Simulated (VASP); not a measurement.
# Fe (Fd-3m) in VASP: notebook

Runs on Fe. Level: PBEsol. Tasks: single point, relaxation of cell and atoms.

All numbers are computed with VASP 6.6.1; they aren't measurements. Logs are shortened: lines on timing, memory, paths and dates and some standing lists are left out, and cuts for length are marked.

### 1 The cell of the first run

Symmetry: Fd-3m, No. 227, cubic system. The conventional cell has a = 4.803 Å, b = 4.803 Å, c = 4.803 Å, α = 90.00°, β = 90.00°, γ = 90.00°. Fe (site symmetry -43m) has 4 Fe at 2.08 Å within 2.8 Å.

### 2 Single point, PBEsol

INCAR reads:

```
SYSTEM = Fe
PREC     = Accurate       ! precision mode
ENCUT    = 600            ! plane-wave cutoff, eV
EDIFF    = 1E-6           ! SCF threshold, eV
ISMEAR   = 0              ! smearing method
SIGMA    = 0.1            ! smearing width, eV
LREAL    = .False.        ! projectors in reciprocal space
LASPH    = .True.         ! aspherical terms in the spheres
NELM     = 120            ! most SCF steps
ALGO     = Normal         ! electronic algorithm
ISIF     = 2              ! what is computed and relaxed
LWAVE    = .False.        ! write WAVECAR
LCHARG   = .False.        ! write CHGCAR
GGA      = PS             ! functional
NBANDS   = 15             ! bands
GGA_COMPAT= .False.
```

KPOINTS reads:

```
regular mesh
0
Gamma
  6 6 6
  0 0 0
```

POSCAR reads:

```
Fe
1.0
    0.0000000000      2.4017191494      2.4017191494
    2.4017191494      0.0000000000      2.4017191494
    2.4017191494      2.4017191494      0.0000000000
Fe
2
Direct
    0.5000000000      0.5000000000      0.5000000000
    0.7500000000      0.7500000000      0.7500000000
```

Potentials or basis: VASP PAW PBE potentials, release 64 (Fe).

Run with:

```console
cat potpaw_PBE.64/Fe/POTCAR > POTCAR
mpirun -np 1 vasp_std > vasp.out
```

OUTCAR:

```text
SYSTEM = Fe
   PREC = Accurate
   ENCUT = 600
   EDIFF = 1E-6
   ISMEAR = 0
   LREAL = .False.
   LASPH = .True.
   NELM = 120
   ISIF = 2
   GGA = PS

 ion  position               nearest neighbor table
   1  0.500  0.500  0.500-   2 2.08   2 2.08   2 2.08   2 2.08
   2  0.750  0.750  0.750-   1 2.08   1 2.08   1 2.08   1 2.08

  LATTYP: Found a face centered cubic cell.
 ALAT       =     4.8034382988

  Lattice vectors:

 A1 = (   0.0000000000,   2.4017191494,   2.4017191494)
 A2 = (   2.4017191494,   0.0000000000,   2.4017191494)
 A3 = (   2.4017191494,   2.4017191494,   0.0000000000)

Analysis of symmetry for initial positions (statically):
=====================================================================
 Subroutine PRICEL returns:
 Original cell was already a primitive cell.

 Routine SETGRP: Setting up the symmetry group for a
 face centered cubic supercell.

 Subroutine GETGRP returns: Found 48 space group operations
 (whereof 24 operations were pure point group operations)
 out of a pool of 48 trial point group operations.

The static configuration has the point symmetry T_d .
 The point group associated with its full space group is O_h .

Analysis of symmetry for dynamics (positions and initial velocities):
=====================================================================
 Subroutine PRICEL returns:
 Original cell was already a primitive cell.

 Routine SETGRP: Setting up the symmetry group for a
 face centered cubic supercell.

 Subroutine GETGRP returns: Found 48 space group operations
 (whereof 24 operations were pure point group operations)
 out of a pool of 48 trial point group operations.

The dynamic configuration has the point symmetry T_d .
 The point group associated with its full space group is O_h .

 Subroutine INISYM returns: Found 48 space group operations
 (whereof 24 operations are pure point group operations),
 and found     1 'primitive' translations

----------------------------------------------------------------------------------------

                                     Primitive cell

  volume of cell :      27.7075

  direct lattice vectors                    reciprocal lattice vectors
     0.000000000  2.401719149  2.401719149    -0.208184208  0.208184208  0.208184208
     2.401719149  0.000000000  2.401719149     0.208184208 -0.208184208  0.208184208
     2.401719149  2.401719149  0.000000000     0.208184208  0.208184208 -0.208184208

  length of vectors
     3.396543794  3.396543794  3.396543794     0.360585626  0.360585626  0.360585626

  position of ions in fractional coordinates (direct lattice)
     0.500000000  0.500000000  0.500000000
     0.750000000  0.750000000  0.750000000

  ion indices of the primitive-cell ions
   primitive index   ion index
                 1           1
                 2           2

----------------------------------------------------------------------------------------

 KPOINTS: regular mesh

Automatic generation of k-mesh.
 Grid dimensions read from file:
 generate k-points for:    6    6    6

 Generating k-lattice:

  Cartesian coordinates                     Fractional coordinates (reciprocal lattice)
    -0.034697368  0.034697368  0.034697368     0.166666667  0.000000000  0.000000000
     0.034697368 -0.034697368  0.034697368     0.000000000  0.166666667  0.000000000
     0.034697368  0.034697368 -0.034697368     0.000000000  0.000000000  0.166666667

  Length of vectors
     0.060097604  0.060097604  0.060097604

  Shift w.r.t. Gamma in fractional coordinates (k-lattice)
     0.000000000  0.000000000  0.000000000

 Subroutine IBZKPT returns following result:
 ===========================================

 Found     16 irreducible k-points:

 Following reciprocal coordinates:
            Coordinates               Weight
  0.000000  0.000000  0.000000      1.000000
  0.166667  0.000000  0.000000      8.000000
  0.333333  0.000000  0.000000      8.000000
  0.500000  0.000000  0.000000      4.000000
  0.166667  0.166667  0.000000      6.000000
  0.333333  0.166667  0.000000     24.000000
[... 8 lines left out ...]
 -0.333333  0.333333  0.166667     24.000000
 -0.333333  0.500000  0.166667     12.000000
   k-points           NKPTS =     16   k-points in BZ     NKDIM =     16   number of bands    NBANDS=     15
   number of dos      NEDOS =    301   number of ions     NIONS =      2
   total plane-waves  NPLWV =  21952
   dimension x,y,z NGX =    28 NGY =   28 NGZ =   28
   dimension x,y,z NGXF=    56 NGYF=   56 NGZF=   56
   ions per type =               2
   NGX,Y,Z   is equivalent  to a cutoff of  13.70, 13.70, 13.70 a.u.
   NGXF,Y,Z  is equivalent  to a cutoff of  27.41, 27.41, 27.41 a.u.
 SYSTEM =  Fe
   PREC   = accura    normal or accurate (medium, high low for compatibility)
   ISTART =      0    job   : 0-new  1-cont  2-samecut
   ICHARG =      2    charge: 1-file 2-atom 10-const
   ISPIN  =      1    spin polarized calculation?
   LNONCOLLINEAR =      F non collinear calculations
   LSORBIT =      F    spin-orbit coupling
   LASPH  =      T    aspherical Exc in radial PAW
   ENCUT  =  600.0 eV  44.10 Ry    6.64 a.u.   6.78  6.78  6.78*2*pi/ulx,y,z
   NELM   =    120;   NELMIN=  2; NELMDL= -5     # of ELM steps
   EDIFF  = 0.1E-05   stopping-criterion for ELM
   LREAL  =      F    real-space projection
   EDIFFG = 0.1E-04   stopping-criterion for IOM
   NSW    =      0    number of steps for IOM
   IBRION =     -1    ionic relax: 0-MD 1-quasi-New 2-CG
   NFREE  =      0    steps in history (QN), initial steepest desc. (CG)
   ISIF   =      2    stress and relaxation
   ISYM   =      2    0-nonsym 1-usesym 2-fastsym
   POTIM  = 0.5000    time-step for ionic-motion
   TEBEG  =    0.0;   TEEND  =   0.0 temperature during run
   PSTRESS=    0.0 pullay stress
   NELECT =      16.0000    total number of electrons
   NUPDOWN=      -1.0000    fix difference up-down
   EMIN   =  10.00;   EMAX   =-10.00  energy-range for DOS
   EFERMI =   0.00;   METHOD = LEGACY
   ISMEAR =     0;   SIGMA  =   0.10  broadening in eV -4-tet -1-fermi 0-gaus
   EFERMI_NEDOS =   21; number of points for ismear=-14 and -15
   IALGO  =     38    algorithm
   IMIX   =      4    mixing-type and parameters
     AMIX     =   0.40;   BMIX     =  1.00
     AMIX_MAG =   1.60;   BMIX_MAG =  1.00
  volume/ion in A,a.u.               =      13.85        93.49
  Fermi-wavevector in a.u.,A,eV,Ry     =   1.363272  2.576211 25.286582  1.858511
  Thomas-Fermi vector in A             =   2.489690
   LORBIT       =      0    0 simple, 1 ext, 2 COOP (PROOUT), +10 PAW based schemes
   GGA     = PS    functional components
   LHFCALC =     F    Hartree Fock is set to
   AEXX    =    0.0000 exact exchange contribution
   IVDW    =     0    specifies the selected vdW correction
   LEPSILON=     F    determine dielectric tensor
   LRPA    =     F    only Hartree local field effects (RPA)
 non-spin polarized calculation
 Gauss-broadening in eV      SIGMA  =   0.10
  energy-cutoff  :      600.00
  volume of cell :       27.71
 maximum number of plane-waves:       941
   NGX = 13   NGY = 13   NGZ = 13

 number of electron      16.0000005 magnetization

 Free energy of the ion-electron system (eV)
  ---------------------------------------------------
  ext. energy  EPLUGINS =         0.00000000
  ---------------------------------------------------
  free energy    TOTEN  =       -15.30946746 eV

  energy without entropy =      -15.29637097  energy(sigma->0) =      -15.30291921

 E-fermi :   3.8027     XC(G=0): -11.9121

 val. band max:        3.6746611256   @ k =   0.3333   0.1667   0.0000
 cond. band min:       3.8336360858   @ k =   0.5000   0.1667   0.0000
 fundamental gap:      0.1589749602
 Fermi energy:         3.8026839493

 k-point     1 :       0.0000    0.0000    0.0000
  band No.  band energies     occupation
      1      -3.0981      2.00000
      2       0.8822      2.00000
      3       0.8822      2.00000
      4       1.2361      2.00000
      5       1.2361      2.00000
      6       1.2361      2.00000
      7       3.3807      2.00000
      8       3.3807      2.00000
      9       3.3807      2.00000
     10       5.1208      0.00000
     11       5.1208      0.00000
     12      18.4978      0.00000
     13      18.4978      0.00000
     14      18.4978      0.00000
     15      18.7460      0.00000

 k-point     2 :       0.1667    0.0000    0.0000
  band No.  band energies     occupation
      1      -2.5168      2.00000
      2       0.7105      2.00000
      3       0.7105      2.00000
      4       1.2813      2.00000
      5       1.5376      2.00000
      6       1.5376      2.00000
      7       3.0583      2.00000
      8       3.3660      2.00000
      9       3.3660      2.00000
     10       5.1106      0.00000
     11       5.1106      0.00000
     12      13.3792      0.00000
     13      16.6967      0.00000
     14      16.6967      0.00000
     15      18.2785      0.00000

 k-point     3 :       0.3333    0.0000    0.0000
  band No.  band energies     occupation
      1      -0.9926      2.00000
      2       0.7568      2.00000
      3       0.7568      2.00000
      4       1.4463      2.00000
      5       1.5452      2.00000
      6       1.5452      2.00000
      7       2.4044      2.00000
      8       3.6466      1.97275
      9       3.6466      1.97275
     10       5.0072      0.00000
     11       5.0072      0.00000
     12       8.8143      0.00000
     13      15.4000      0.00000
     14      15.4000      0.00000
     15      17.1066      0.00000

 k-point     4 :       0.5000    0.0000    0.0000
  band No.  band energies     occupation
      1       0.4753      2.00000
      2       0.8225      2.00000
      3       1.0305      2.00000
      4       1.0305      2.00000
      5       1.2085      2.00000
      6       1.2085      2.00000
      7       2.6700      2.00000
      8       3.9924      0.00729
      9       3.9924      0.00729
     10       4.8522      0.00000
     11       4.8522      0.00000
     12       6.4225      0.00000
     13      14.9041      0.00000
     14      14.9041      0.00000
     15      16.7162      0.00000
[... 163 lines left out ...]
 k-point    14 :       0.5000    0.3333    0.1667
  band No.  band energies     occupation
      1      -0.1421      2.00000
      2       0.1510      2.00000
      3       1.2840      2.00000
      4       1.4820      2.00000
      5       1.5808      2.00000
      6       2.0389      2.00000
      7       2.4058      2.00000
      8       3.6714      1.93667
      9       4.3440      0.00000
     10       4.6183      0.00000
     11       5.3620      0.00000
     12       9.2593      0.00000
     13       9.4603      0.00000
     14      11.6821      0.00000
     15      17.7052      0.00000

 k-point    15 :      -0.3333    0.3333    0.1667
  band No.  band energies     occupation
      1       0.0216      2.00000
      2       0.2173      2.00000
      3       1.4066      2.00000
      4       1.5871      2.00000
      5       1.8355      2.00000
      6       2.2025      2.00000
      7       2.8096      2.00000
      8       3.1786      2.00000
      9       5.0540      0.00000
     10       5.1557      0.00000
     11       5.5034      0.00000
     12       6.3841      0.00000
     13       9.6128      0.00000
     14      10.1090      0.00000
     15      17.8155      0.00000

 k-point    16 :      -0.3333    0.5000    0.1667
  band No.  band energies     occupation
      1       0.0193      2.00000
      2       0.0193      2.00000
      3       1.5749      2.00000
      4       1.5749      2.00000
      5       2.3269      2.00000
      6       2.3269      2.00000
      7       2.8110      2.00000
      8       2.8110      2.00000
      9       5.2721      0.00000
     10       5.2721      0.00000
     11       6.9025      0.00000
     12       6.9025      0.00000
     13       8.1301      0.00000
     14       8.1301      0.00000
     15      18.1169      0.00000

------------------------ aborting loop because EDIFF is reached ----------------------------------------

  FORCE on cell =-STRESS in cart. coord.  units (eV):
  Direction    XX          YY          ZZ          XY          YZ          ZX
  --------------------------------------------------------------------------------------
  -------------------------------------------------------------------------------------
  Total       -0.2901086     -0.2901086     -0.2901086      0.0000000      0.0000000     -0.0000000
  in kB      -16.7754637    -16.7754637    -16.7754637      0.0000000      0.0000000     -0.0000000
  external PRESSURE =     -16.7754637 kB  Pullay stress =       0.0000000 kB

 VOLUME and BASIS-vectors are now :
 -----------------------------------------------------------------------------
  energy-cutoff  :      600.00
  volume of cell :       27.71
      direct lattice vectors                 reciprocal lattice vectors
     0.000000000  2.401719149  2.401719149    -0.208184208  0.208184208  0.208184208
     2.401719149  0.000000000  2.401719149     0.208184208 -0.208184208  0.208184208
     2.401719149  2.401719149  0.000000000     0.208184208  0.208184208 -0.208184208

 POSITION                                       TOTAL-FORCE (eV/Angst)
 -----------------------------------------------------------------------------------
      2.40172      2.40172      2.40172        -0.000000     -0.000000     -0.000000
      3.60258      3.60258      3.60258         0.000000      0.000000      0.000000
 -----------------------------------------------------------------------------------
    total drift:                                0.000000      0.000000      0.000000

  FREE ENERGIE OF THE ION-ELECTRON SYSTEM (eV)
  ---------------------------------------------------
  free  energy   TOTEN  =       -15.3094674638 eV

  energy  without entropy=      -15.2963709661  energy(sigma->0) =      -15.30291921
```

It took 10 s on 1 thread of Intel Xeon Platinum 8488C (Sapphire Rapids), shared host; peak memory 0.15 GiB.

What came out:

- Free energy: -15.3095 eV
- Pressure: -1.7 GPa
- Band gap on the k mesh: zero (band 8 reaches 4.08 eV, above the bottom of band 9 at 3.37 eV)

Caveat: the k points lie up to 0.38 Å⁻¹ apart; the PAW data sets were made with another functional, which shifts forces and pressure a little; the run has no spin polarisation. Spin polarisation is off, so any magnetic state and its effect on volume and gap are missing.

### 3 Relaxation of cell and atoms, PBEsol

This run uses another cell than the first one, of 13.41 Å³/atom, 0.968 times its volume.

INCAR reads:

```
SYSTEM = Fe
  PREC = Accurate
  ENCUT = 600
  EDIFF = 1E-7
  ISMEAR = 0
  SIGMA = 0.1
  LREAL = .FALSE.
  LASPH = .TRUE.
  NELM = 120
  ALGO = Normal
  ISIF = 3
  LWAVE = .FALSE.
  LCHARG = .FALSE.
  GGA = PS
  IBRION = 2
  NSW = 90
  EDIFFG = -0.04
  GGA_COMPAT = .FALSE.
  NELMIN = 4
```

KPOINTS reads:

```
regular mesh
0
G
  6 6 6
  0 0 0
```

POSCAR reads:

```
Fe
1.0
    0.0000000000      2.3755431895      2.3755431895
    2.3755431895      0.0000000000      2.3755431895
    2.3755431895      2.3755431895      0.0000000000
Fe
2
Direct
    0.5000000000      0.5000000000      0.5000000000
    0.7500000000      0.7500000000      0.7500000000
```

Potentials or basis: VASP PAW PBE potentials, release 64 (Fe).

Run with:

```console
cat potpaw_PBE.64/Fe/POTCAR > POTCAR
mpirun -np 1 vasp_std > vasp.out
```

It took 21 s on 1 thread of Intel Xeon Platinum 8488C (Sapphire Rapids), shared host; peak memory 0.15 GiB.

Results (log left out):

```yaml
Free_energy: -15.3105 eV
Relaxed_volume: 13.72 Å³/atom
Relaxed_cell: a = 3.385 Å, b = 3.385 Å, c = 3.385 Å, α = 60.00°, β = 60.00°, γ = 60.00°
Space_group_after_relaxing_to_0.05_Å: Fd-3m (No. 227)
Energy_gained_by_relaxing: 3.9 meV/atom
Ionic_steps: 3
Pressure_after_relaxing: 0.0 GPa
Band_gap_on_the_k_mesh: zero (band 8 reaches 4.18 eV, above the bottom of band 9 at 3.45 eV)
```

Step by step:
```csv
step,energy change (eV),largest force (eV/Å),pressure (GPa),volume (Å³)
1,0.0000,0.0000,4.09,26.81
2,0.0021,0.0000,-4.23,28.16
3,-0.0077,0.0000,-0.01,27.43
```

Final structure:
```
Fe
1.0
     0.00000    2.39378    2.39378
     2.39378    0.00000    2.39378
     2.39378    2.39378    0.00000
Fe
2
Direct
  0.50000 0.50000 0.50000
  0.75000 0.75000 0.75000
```

Levels at points of the mesh, in eV from the Fermi level:
```tsv
k point	band 6	band 7	band 8	band 9	band 10	band 11
(0.00, 0.00, 0.00)	-2.60	-0.43	-0.43	-0.43	1.34	1.34
(0.50, 0.00, 0.00)	-2.63	-1.14	0.19	0.19	1.06	1.06
(0.50, 0.50, 0.00)	-1.40	-0.79	-0.79	1.28	1.28	2.88
```

Caveat: the k points lie up to 0.38 Å⁻¹ apart in the final cell; the PAW data sets were made with another functional, which shifts forces and pressure a little; the run has no spin polarisation.

### 4 Single point, PBEsol, collinear spin, ferromagnetic start

This run uses another cell than the first one, of 13.41 Å³/atom, 0.968 times its volume.

INCAR reads:

```
  PREC = Accurate
  ENCUT = 600
  EDIFF = 1E-6
  ISMEAR = 0
  SIGMA = 0.1
  LREAL = F
  LASPH = T
  NELM = 200
  ALGO = Normal
  ISIF = 2
  LWAVE = F
  LCHARG = T
  ISPIN = 2
  MAGMOM = 4 4
  LORBIT = 11
  LMAXMIX = 4
  GGA = PS
  LELF = T
  LVHAR = T
  NBANDS = 19
  GGA_COMPAT = F
```

KPOINTS reads:

```
Automatic mesh
0
Gamma
  6 6 6
```

POSCAR is that of step 3.

Run with:

```console
cat potpaw_PBE.64/Fe/POTCAR > POTCAR
mpirun -np 1 vasp_std > vasp.out
```

It took 44 s on 1 thread of Intel Xeon Platinum 8488C (Sapphire Rapids), shared host; peak memory 0.17 GiB.

The run converged. Its results:

```
Free energy                                           : -15.3028 eV
Pressure                                              : 4.1 GPa
Band gap on the k mesh                                : zero (filled and empty bands overlap)
Net moment                                            : 0.00 μB per cell
Valence electrons inside the program's atomic spheres : Fe 7.64
```

Levels at points of the mesh, in eV from the Fermi level:
Spin up:
```
           k point  band 5  band 6  band 7  band 8  band 9  band 10  band 11  band 12
(0.00, 0.00, 0.00)   -2.66   -2.66   -0.44   -0.44   -0.44     1.38     1.38    15.02
(0.50, 0.00, 0.00)   -2.70   -2.70   -1.16    0.20    0.20     1.10     1.10     2.74
(0.50, 0.50, 0.00)   -1.40   -1.40   -0.82   -0.82    1.32     1.32     2.95     2.95
```
Spin down:
```csv
k point,band 5,band 6,band 7,band 8,band 9,band 10,band 11,band 12
"(0.00, 0.00, 0.00)",-2.66,-2.66,-0.44,-0.44,-0.44,1.38,1.38,15.02
"(0.50, 0.00, 0.00)",-2.70,-2.70,-1.16,0.20,0.20,1.10,1.10,2.74
"(0.50, 0.50, 0.00)",-1.40,-1.40,-0.82,-0.82,1.32,1.32,2.95,2.95
```

Caveat: the k points lie up to 0.38 Å⁻¹ apart; the starting moments collapsed, and a magnetic state may lie lower; the PAW data sets were made with another functional, which shifts forces and pressure a little.
